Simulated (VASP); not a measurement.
Write the native input for VASP 6.6.1 that does the following.

```
Task                   : single point
Functional             : PBE
Potentials or basis    : VASP PAW PBE potentials, release 64 (Ta_pv, N)
Cutoff                 : 520 eV
k mesh                 : 13 × 13 × 1
Occupations            : fermi-dirac, width 0.08 eV
Spin                   : no spin polarisation
Dipole correction      : yes
Further INCAR settings : ALGO = Normal; EDIFF = 1e-06; NBANDS = 42
```

The structure of TaN lies in POSCAR:

```
TaN
1.0
    3.1233934549      0.0000000000      0.0000000000
    0.0000000000      3.1233934549      0.0000000000
    0.0000000000      0.0000000000     22.6257000000
Ta N
4 4
Direct
    0.0000000000      0.0000000000      0.3535798212
    0.5000000000      0.5000000000      0.4511932734
    0.0000000000      0.0000000000      0.5488067261
    0.5000000000      0.5000000000      0.6464201788
    0.5000000000      0.5000000000      0.3535798212
    0.0000000000      0.0000000000      0.4511932734
    0.5000000000      0.5000000000      0.5488067261
    0.0000000000      0.0000000000      0.6464201788
```

One way to write it, as run:

INCAR

```
SYSTEM = TaN
ALGO     = Normal         ! electronic algorithm
DIPOL    = 0.5 0.5 0.500
EDIFF    = 1E-6           ! SCF threshold, eV
ENCUT    = 520            ! plane-wave cutoff, eV
GGA      = PE             ! functional
IDIPOL   = 3            
ISIF     = 2              ! what is computed and relaxed
ISMEAR   = -1             ! smearing method
LASPH    = .TRUE.         ! aspherical terms in the spheres
LCHARG   = .FALSE.        ! write CHGCAR
LDIPOL   = .TRUE.       
LREAL    = .FALSE.        ! projectors in reciprocal space
LWAVE    = .FALSE.        ! write WAVECAR
NBANDS   = 42             ! bands
NELM     = 100            ! most SCF steps
PREC     = Accurate       ! precision mode
SIGMA    = 0.08           ! smearing width, eV
```

KPOINTS

```
k-points
0
G
  13 13 1
  0 0 0
```

Potentials or basis: VASP PAW PBE potentials, release 64 (Ta_pv, N).

Run with:

```sh
$ cat potpaw_PBE.64/Ta_pv/POTCAR potpaw_PBE.64/N/POTCAR > POTCAR
$ mpirun -np 1 vasp_std > vasp.out
```

It gave:

| Item | Value |
| --- | --- |
| Largest force | 2.081 eV/Å |
| Band gap on the k mesh | zero (bands 32 and 33 overlap by 2.37 eV) |

Caveat: spin-orbit coupling is left out, which moves the levels of the heavy elements.

Wall time 3.4 min on 1 thread of Intel(R) Xeon(R) 6975P-C (Granite Rapids) (shared host), peak memory 0.42 GiB.
